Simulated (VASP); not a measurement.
# KTaO3 (Pm-3m) in VASP: single point with HSE06

Aim: the single point of KTaO3 with HSE06.

Program: VASP 6.6.1. These are calculated values, not measurements. Logs are shortened: lines on timing, memory, paths and dates and some standing lists are left out, and cuts for length are marked.

**1. The cell of the first run**

It takes space group Pm-3m (No. 221, cubic). The conventional cell has a = 3.985 Å, b = 3.985 Å, c = 3.985 Å, α = 90.00°, β = 90.00°, γ = 90.00°. Within 3.7 Å of K (site symmetry m-3m) lie 12 O at 2.82 Å and 8 Ta at 3.45 Å. Ta (site symmetry m-3m) has 6 O at 1.99 Å within 2.6 Å. Within 2.6 Å of O (site symmetry 4/mmm) lie 2 Ta at 1.99 Å.

**2. Single point, HSE06**

The input, POSCAR:

```
KTaO3
1.0
    3.9854390000      0.0000000000      0.0000000000
    0.0000000000      3.9854390000      0.0000000000
    0.0000000000      0.0000000000      3.9854390000
K Ta O
1 1 3
Direct
    0.0000000000      0.0000000000      0.0000000000
    0.5000000000      0.5000000000      0.5000000000
    0.5000000000      0.5000000000      0.0000000000
    0.0000000000      0.5000000000      0.5000000000
    0.5000000000      0.0000000000      0.5000000000
```

The input, INCAR.step1:

```
PREC = Accurate ; ENCUT = 520
EDIFF = 1E-5 ; ISMEAR = -1
SIGMA = 0.05 ; LREAL = F
LASPH = T ; NELM = 80
ALGO = Normal ; ISIF = 2
LWAVE = T ; LCHARG = F
GGA = PE ; NBANDS = 27
KPAR = 4
```

The input, INCAR.step2:

```
PREC = Accurate ; ENCUT = 520
EDIFF = 1E-7 ; ISMEAR = -1
SIGMA = 0.05 ; LREAL = F
LASPH = T ; NELM = 80
ALGO = Normal ; ISIF = 2
LWAVE = F ; LCHARG = F
GGA = PE ; LHFCALC = T
HFSCREEN = 0.2079 ; PRECFOCK = Fast
ISTART = 1 ; NBANDS = 27
KPAR = 4
```

The input, KPOINTS:

```
Automatic mesh
0
Gamma
  6 6 6
```

Potentials or basis: VASP PAW PBE potentials, release 64 (K_sv, Ta_pv, O).

The run is started by

```
$ cat potpaw_PBE.64/K_sv/POTCAR potpaw_PBE.64/Ta_pv/POTCAR potpaw_PBE.64/O/POTCAR > POTCAR
$ cp INCAR.step1 INCAR
$ mpirun -np 4 vasp_std > vasp.out
$ cp INCAR.step2 INCAR
$ mpirun -np 4 vasp_std > vasp.out
```

OUTCAR:

```text
PREC = Accurate
   ENCUT = 520
   EDIFF = 1E-7
   ISMEAR = -1
   LREAL = F
   LASPH = T
   NELM = 80
   ISIF = 2
   GGA = PE
   LHFCALC = T
   HFSCREEN = 0.2079
   PRECFOCK = Fast
   ISTART = 1

 ion  position               nearest neighbor table
   1  0.000  0.000  0.000-   3 2.82   4 2.82   5 2.82   4 2.82   5 2.82   3 2.82   4 2.82   4 2.82
                             3 2.82   5 2.82   5 2.82   3 2.82   2 3.45   2 3.45   2 3.45   2 3.45
   2  0.500  0.500  0.500-   3 1.99   4 1.99   5 1.99   3 1.99   5 1.99   4 1.99   1 3.45   1 3.45
                             1 3.45   1 3.45   1 3.45   1 3.45   1 3.45   1 3.45
   3  0.500  0.500  0.000-   2 1.99   2 1.99   1 2.82   1 2.82   1 2.82   1 2.82
   4  0.000  0.500  0.500-   2 1.99   2 1.99   1 2.82   1 2.82   1 2.82   1 2.82
   5  0.500  0.000  0.500-   2 1.99   2 1.99   1 2.82   1 2.82   1 2.82   1 2.82

  LATTYP: Found a simple cubic cell.
 ALAT       =     3.9854390000

  Lattice vectors:

 A1 = (   3.9854390000,   0.0000000000,   0.0000000000)
 A2 = (   0.0000000000,   3.9854390000,   0.0000000000)
 A3 = (   0.0000000000,   0.0000000000,   3.9854390000)

Analysis of symmetry for initial positions (statically):
=====================================================================
 Subroutine PRICEL returns:
 Original cell was already a primitive cell.

 Routine SETGRP: Setting up the symmetry group for a
 simple cubic supercell.

 Subroutine GETGRP returns: Found 48 space group operations
 (whereof 48 operations were pure point group operations)
 out of a pool of 48 trial point group operations.

The static configuration has the point symmetry O_h .

Analysis of symmetry for dynamics (positions and initial velocities):
=====================================================================
 Subroutine PRICEL returns:
 Original cell was already a primitive cell.

 Routine SETGRP: Setting up the symmetry group for a
 simple cubic supercell.

 Subroutine GETGRP returns: Found 48 space group operations
 (whereof 48 operations were pure point group operations)
 out of a pool of 48 trial point group operations.

The dynamic configuration has the point symmetry O_h .

 Subroutine INISYM returns: Found 48 space group operations
 (whereof 48 operations are pure point group operations),
 and found     1 'primitive' translations

----------------------------------------------------------------------------------------

                                     Primitive cell

  volume of cell :      63.3036

  direct lattice vectors                    reciprocal lattice vectors
     3.985439000  0.000000000  0.000000000     0.250913387  0.000000000  0.000000000
     0.000000000  3.985439000  0.000000000     0.000000000  0.250913387  0.000000000
     0.000000000  0.000000000  3.985439000     0.000000000  0.000000000  0.250913387

  length of vectors
     3.985439000  3.985439000  3.985439000     0.250913387  0.250913387  0.250913387

  position of ions in fractional coordinates (direct lattice)
     0.000000000  0.000000000  0.000000000
     0.500000000  0.500000000  0.500000000
     0.500000000  0.500000000  0.000000000
     0.000000000  0.500000000  0.500000000
     0.500000000  0.000000000  0.500000000

  ion indices of the primitive-cell ions
   primitive index   ion index
                 1           1
                 2           2
                 3           3
                 4           4
                 5           5

----------------------------------------------------------------------------------------

 KPOINTS: Automatic mesh

Automatic generation of k-mesh.
 Grid dimensions read from file:
 generate k-points for:    6    6    6

 Generating k-lattice:

  Cartesian coordinates                     Fractional coordinates (reciprocal lattice)
     0.041818898  0.000000000  0.000000000     0.166666667  0.000000000  0.000000000
     0.000000000  0.041818898  0.000000000     0.000000000  0.166666667  0.000000000
     0.000000000  0.000000000  0.041818898     0.000000000  0.000000000  0.166666667

  Length of vectors
     0.041818898  0.041818898  0.041818898

  Shift w.r.t. Gamma in fractional coordinates (k-lattice)
     0.000000000  0.000000000  0.000000000

 Subroutine IBZKPT returns following result:
 ===========================================

 Found     20 irreducible k-points:

 Following reciprocal coordinates:
            Coordinates               Weight
  0.000000  0.000000  0.000000      1.000000
  0.166667  0.000000  0.000000      6.000000
  0.333333  0.000000  0.000000      6.000000
  0.500000  0.000000  0.000000      3.000000
  0.166667  0.166667  0.000000     12.000000
  0.333333  0.166667  0.000000     24.000000
[... 12 lines left out ...]
  0.500000  0.500000  0.333333      6.000000
  0.500000  0.500000  0.500000      1.000000
   k-points           NKPTS =     20   k-points in BZ     NKDIM =    216   number of bands    NBANDS=     27
   number of dos      NEDOS =    301   number of ions     NIONS =      5
   total plane-waves  NPLWV =  27000
   dimension x,y,z NGX =    30 NGY =   30 NGZ =   30
   dimension x,y,z NGXF=    60 NGYF=   60 NGZF=   60
   ions per type =               1   1   3
   NGX,Y,Z   is equivalent  to a cutoff of  12.51, 12.51, 12.51 a.u.
   NGXF,Y,Z  is equivalent  to a cutoff of  25.03, 25.03, 25.03 a.u.
 SYSTEM =  unknown system
   PREC   = accura    normal or accurate (medium, high low for compatibility)
   ISTART =      1    job   : 0-new  1-cont  2-samecut
   ICHARG =      0    charge: 1-file 2-atom 10-const
   ISPIN  =      1    spin polarized calculation?
   LNONCOLLINEAR =      F non collinear calculations
   LSORBIT =      F    spin-orbit coupling
   LASPH  =      T    aspherical Exc in radial PAW
   ENCUT  =  520.0 eV  38.22 Ry    6.18 a.u.   7.41  7.41  7.41*2*pi/ulx,y,z
   NELM   =     80;   NELMIN=  2; NELMDL=  0     # of ELM steps
   EDIFF  = 0.1E-06   stopping-criterion for ELM
   LREAL  =      F    real-space projection
   EDIFFG = 0.1E-05   stopping-criterion for IOM
   NSW    =      0    number of steps for IOM
   IBRION =     -1    ionic relax: 0-MD 1-quasi-New 2-CG
   NFREE  =      0    steps in history (QN), initial steepest desc. (CG)
   ISIF   =      2    stress and relaxation
   ISYM   =      3    0-nonsym 1-usesym 2-fastsym
   POTIM  = 0.5000    time-step for ionic-motion
   TEBEG  =    0.0;   TEEND  =   0.0 temperature during run
   PSTRESS=    0.0 pullay stress
   NELECT =      38.0000    total number of electrons
   NUPDOWN=      -1.0000    fix difference up-down
   EMIN   =  10.00;   EMAX   =-10.00  energy-range for DOS
   EFERMI =   0.00;   METHOD = LEGACY
   ISMEAR =    -1;   SIGMA  =   0.05  broadening in eV -4-tet -1-fermi 0-gaus
   EFERMI_NEDOS =   21; number of points for ismear=-14 and -15
   IALGO  =     38    algorithm
   IMIX   =      1    mixing-type and parameters
     AMIX     =   0.40;   BMIX     =  1.00
     AMIX_MAG =   1.60;   BMIX_MAG =  1.00
  volume/ion in A,a.u.               =      12.66        85.44
  Fermi-wavevector in a.u.,A,eV,Ry     =   1.380998  2.609709 25.948443  1.907157
  Thomas-Fermi vector in A             =   2.505824
   LORBIT       =      0    0 simple, 1 ext, 2 COOP (PROOUT), +10 PAW based schemes
   GGA     = PE    functional components
   LHFCALC =     T    Hartree Fock is set to
   PRECFOCK=fast      Normal, Fast or Accurate (Low or Medium for compatibility)
   ENCUT4O =  -1.0   cutoff for four orbital integrals eV
   NKREDX  =     1    reduce k-point grid by
   NKREDY  =     1    reduce k-point grid by
   NKREDZ  =     1    reduce k-point grid by
   AEXX    =    0.2500 exact exchange contribution
   HFSCREEN=    0.2079 screening length (either q_TF or 0.3 A-1)
   HFSCREENC=   0.2079 screening length for correlation (either q_TF or 0.3 A-1)
   ENCUTFOCK=  -1.0 apply spherical cutoff to Coloumb kernel
   IVDW    =     0    specifies the selected vdW correction
   LEPSILON=     F    determine dielectric tensor
   LRPA    =     F    only Hartree local field effects (RPA)
 non-spin polarized calculation
  energy-cutoff  :      520.00
  volume of cell :       63.30
 maximum number of plane-waves:      1743
 NGX is ok and might be reduce to    30

 number of electron      37.9999976 magnetization

 Free energy of the ion-electron system (eV)
  ---------------------------------------------------
  ext. energy  EPLUGINS =         0.00000000
  ---------------------------------------------------
  free energy    TOTEN  =       -49.38282485 eV

  energy without entropy =      -49.38282485  energy(sigma->0) =      -49.38282485

 E-fermi :   1.8759     XC(G=0):  -8.9421

 val. band max:        0.7126469376   @ k =   0.5000   0.5000   0.5000
 cond. band min:       4.2133705841   @ k =   0.0000   0.0000   0.0000
 fundamental gap:      3.5007236465
 Fermi energy:         1.8759401143

 k-point     1 :       0.0000    0.0000    0.0000
  band No.  band energies     occupation
      1     -35.3367      2.00000
      2     -35.3367      2.00000
      3     -35.3367      2.00000
      4     -28.5207      2.00000
      5     -18.4979      2.00000
      6     -17.7583      2.00000
[... 19 lines left out ...]
     26      10.5334      0.00000
     27      10.5334      0.00000

 k-point     2 :       0.1667    0.0000    0.0000
  band No.  band energies     occupation
      1     -35.3638      2.00000
      2     -35.3350      2.00000
      3     -35.3350      2.00000
      4     -28.5131      2.00000
      5     -18.4215      2.00000
      6     -17.7520      2.00000
[... 19 lines left out ...]
     26      10.9052      0.00000
     27      10.9602      0.00000

 k-point     3 :       0.3333    0.0000    0.0000
  band No.  band energies     occupation
      1     -35.4174      2.00000
      2     -35.3316      2.00000
      3     -35.3316      2.00000
      4     -28.4978      2.00000
      5     -18.3760      2.00000
      6     -17.7400      2.00000
[... 19 lines left out ...]
     26      11.7033      0.00000
     27      12.5145      0.00000

 k-point     4 :       0.5000    0.0000    0.0000
  band No.  band energies     occupation
      1     -35.4439      2.00000
      2     -35.3299      2.00000
      3     -35.3299      2.00000
      4     -28.4903      2.00000
      5     -18.3797      2.00000
      6     -17.7334      2.00000
[... 19 lines left out ...]
     26      12.1398      0.00000
     27      13.1791      0.00000

 k-point     5 :       0.1667    0.1667    0.0000
  band No.  band energies     occupation
      1     -35.3623      2.00000
      2     -35.3618      2.00000
      3     -35.3333      2.00000
      4     -28.5064      2.00000
      5     -18.3153      2.00000
      6     -17.6402      2.00000
[... 19 lines left out ...]
     26      11.2520      0.00000
     27      11.3401      0.00000

 k-point     6 :       0.3333    0.1667    0.0000
  band No.  band energies     occupation
      1     -35.4155      2.00000
      2     -35.3585      2.00000
      3     -35.3299      2.00000
      4     -28.4932      2.00000
      5     -18.2335      2.00000
      6     -17.5975      2.00000
[... 324 lines left out ...]
      1     -35.4067      2.00000
      2     -35.4063      2.00000
      3     -35.4063      2.00000
      4     -28.4713      2.00000
      5     -17.2909      2.00000
      6     -17.0161      2.00000
[... 19 lines left out ...]
     26      13.9290      0.00000
     27      13.9991      0.00000

 k-point    18 :       0.5000    0.3333    0.3333
  band No.  band energies     occupation
      1     -35.4327      2.00000
      2     -35.4048      2.00000
      3     -35.4046      2.00000
      4     -28.4671      2.00000
      5     -17.1955      2.00000
      6     -16.9999      2.00000
[... 19 lines left out ...]
     26      13.9393      0.00000
     27      14.0619      0.00000

 k-point    19 :       0.5000    0.5000    0.3333
  band No.  band energies     occupation
      1     -35.4309      2.00000
      2     -35.4309      2.00000
      3     -35.4030      2.00000
      4     -28.4631      2.00000
      5     -17.0794      2.00000
      6     -16.7387      2.00000
[... 19 lines left out ...]
     26      13.6486      0.00000
     27      14.4456      0.00000

 k-point    20 :       0.5000    0.5000    0.5000
  band No.  band energies     occupation
      1     -35.4292      2.00000
      2     -35.4292      2.00000
      3     -35.4292      2.00000
      4     -28.4589      2.00000
      5     -16.7178      2.00000
      6     -16.7178      2.00000
[... 19 lines left out ...]
     26      13.3000      0.00000
     27      15.1002      0.00000

------------------------ aborting loop because EDIFF is reached ----------------------------------------

  FORCE on cell =-STRESS in cart. coord.  units (eV):
  Direction    XX          YY          ZZ          XY          YZ          ZX
  --------------------------------------------------------------------------------------
  -------------------------------------------------------------------------------------
  Total        0.1808807      0.1808807      0.1808807      0.0000000      0.0000000      0.0000000
  in kB        4.5779839      4.5779839      4.5779839      0.0000000      0.0000000      0.0000000
  external PRESSURE =       4.5779839 kB  Pullay stress =       0.0000000 kB

 VOLUME and BASIS-vectors are now :
 -----------------------------------------------------------------------------
  energy-cutoff  :      520.00
  volume of cell :       63.30
      direct lattice vectors                 reciprocal lattice vectors
     3.985439000  0.000000000  0.000000000     0.250913387  0.000000000  0.000000000
     0.000000000  3.985439000  0.000000000     0.000000000  0.250913387  0.000000000
     0.000000000  0.000000000  3.985439000     0.000000000  0.000000000  0.250913387

 POSITION                                       TOTAL-FORCE (eV/Angst)
 -----------------------------------------------------------------------------------
      0.00000      0.00000      0.00000         0.000000      0.000000      0.000000
      1.99272      1.99272      1.99272         0.000000      0.000000      0.000000
      1.99272      1.99272      0.00000         0.000000      0.000000      0.000000
      0.00000      1.99272      1.99272         0.000000      0.000000      0.000000
      1.99272      0.00000      1.99272         0.000000      0.000000      0.000000
 -----------------------------------------------------------------------------------
    total drift:                               -0.000000     -0.000000     -0.000000

  FREE ENERGIE OF THE ION-ELECTRON SYSTEM (eV)
  ---------------------------------------------------
  free  energy   TOTEN  =       -49.3828248454 eV

  energy  without entropy=      -49.3828248454  energy(sigma->0) =      -49.38282485
```

Wall time 13 min (4 MPI ranks of Intel Xeon 6975P-C (Granite Rapids), shared host); peak memory 0.31 GiB.

Results:

```
Free energy            : -49.3828 eV
Pressure               : 0.5 GPa
Band gap on the k mesh : 3.50 eV (least direct gap 4.15 eV)
```

Caveat: the PAW data sets were made with another functional, which shifts forces and pressure a little; spin-orbit coupling is left out, which moves the levels of the heavy elements.
